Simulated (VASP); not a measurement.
Set up this calculation in VASP 6.6.1, as the native input.

- Task: G0W0 quasiparticle levels
- Functional: PBE
- Potentials or basis: VASP PAW PBE potentials, release 64 (C_GW)
- Cutoff: 500 eV
- k mesh: 2 × 2 × 2
- Occupations: gaussian, width 0.01 eV
- Spin: no spin polarisation
- Dipole correction: no
- GW scheme: G0W0
- GW iterations: 1
- Cutoff of the response function: 200
- Frequency points: 48
- Empty bands: 440
- Further INCAR settings: ALGO = EVGW0; EDIFF = 1e-08; NBANDS = 444

C:

```
CELL_PARAMETERS angstrom
0.00000 1.78350 1.78350
1.78350 0.00000 1.78350
1.78350 1.78350 0.00000
ATOMIC_POSITIONS crystal
C 0.00000 0.00000 0.00000
C 0.25000 0.25000 0.25000
```

These files were run (other wordings do the same):

POSCAR

```
C
1.0
    0.0000000000      1.7835000000      1.7835000000
    1.7835000000      0.0000000000      1.7835000000
    1.7835000000      1.7835000000      0.0000000000
C
2
Direct
    0.0000000000      0.0000000000      0.0000000000
    0.2500000000      0.2500000000      0.2500000000
```

INCAR.step1

```
PREC = Accurate ; ENCUT = 500
EDIFF = 1E-8 ; ISMEAR = 0
SIGMA = 0.01 ; LREAL = False
LASPH = True ; NELM = 100
ALGO = Normal ; LWAVE = True
LCHARG = False ; GGA = PE
```

INCAR.step2

```
PREC = Accurate ; ENCUT = 500
EDIFF = 1E-8 ; ISMEAR = 0
SIGMA = 0.01 ; LREAL = False
LASPH = True ; NELM = 1
ALGO = Exact ; LWAVE = True
LCHARG = False ; GGA = PE
NBANDS = 444 ; LOPTICS = True
ISTART = 1
```

INCAR.step3

```
PREC = Accurate ; ENCUT = 500
EDIFF = 1E-8 ; ISMEAR = 0
SIGMA = 0.01 ; LREAL = False
LASPH = True ; ALGO = EVGW0
LWAVE = False ; LCHARG = False
GGA = PE ; NELMGW = 1
NBANDS = 444 ; ENCUTGW = 200
NOMEGA = 48 ; PRECFOCK = Fast
ISTART = 1 ; NBANDSGW = 12
```

KPOINTS

```
regular mesh
0
Gamma
  2 2 2
```

Potentials or basis: VASP PAW PBE potentials, release 64 (C_GW).

Command:

```console
$ cat potpaw_PBE.64/C_GW/POTCAR > POTCAR
$ cp INCAR.step1 INCAR
$ mpirun -np 1 vasp_std > vasp.out
$ cp INCAR.step2 INCAR
$ mpirun -np 1 vasp_std > vasp.out
$ cp INCAR.step3 INCAR
$ mpirun -np 1 vasp_std > vasp.out
```

It gave:

| Item | Value |
| --- | --- |
| Quasiparticle gap | 5.38 eV |
| Least direct quasiparticle gap | 7.01 eV |
| Band gap of the starting levels on the mesh | 4.56 eV |
| Least direct gap of the starting levels on the mesh | 5.50 eV |

Caveat: the k points lie up to 1.53 Å⁻¹ apart, too coarse for converged energies, forces and pressures; bands, screening cutoff and mesh are small and nothing is extrapolated, so the quasiparticle values aren't converged.

It took 8 s on 1 thread of Intel(R) Xeon(R) 6975P-C (Granite Rapids), with other jobs on the host, peak memory 0.13 GiB.
